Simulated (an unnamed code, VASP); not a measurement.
One calculation of PtSeO, two programs

```
Pt O Se
1.0
     3.43791    0.00000    0.00000
    -1.71896    2.97732    0.00000
     0.00000    0.00000   29.29638
Pt O Se
1 1 1
Direct
  0.00000 0.00000 0.31146
  0.33333 0.66667 0.34347
  0.66667 0.33333 0.26669
```

Alike in both runs: task single point; functional PBE0; k mesh 6 × 6 × 1; no spin polarisation.

|  | VASP | unnamed code |
| --- | --- | --- |
| version | VASP 6.6.1 | unnamed code |
| potentials or method | VASP PAW PBE potentials, release 64 (Pt, O, Se) | plane waves, PAW |
| plane-wave cutoff (eV) | 520 | 420 |
| occupations | gaussian, width 0.01 eV | fixed |
| valence electrons in the cell | 22 | 40 |

|  | VASP | unnamed code | unnamed code less VASP |
| --- | --- | --- | --- |
| gap on the k mesh at the Fermi level (eV) | 2.59 | 2.59 | 0.000 |
| rms of the force components (eV/Å) | 0.165 | 0.176 | +0.0105 |

Atom by atom the forces differ by 0.011 eV/Å (rms over components). VASP's potentials hold 22 valence electrons a cell and the unnamed code's 40, so a difference there can come from the potentials and not from the codes. The unnamed code's warnings: stress exchange threshold loose, stress scf threshold loose, xc potential rough in thin density.

Spin-orbit coupling is off throughout.

How long it took:

- unnamed code: 31 s of wall time on 1 NVIDIA H100 GPU, with 2 threads of an AMD EPYC 7R13 (Zen 3).

Each time is that of a single run on a shared host, so it is rough. A time includes anything else that the run computed. The unnamed code was a development build. These times show the scale of the cost.
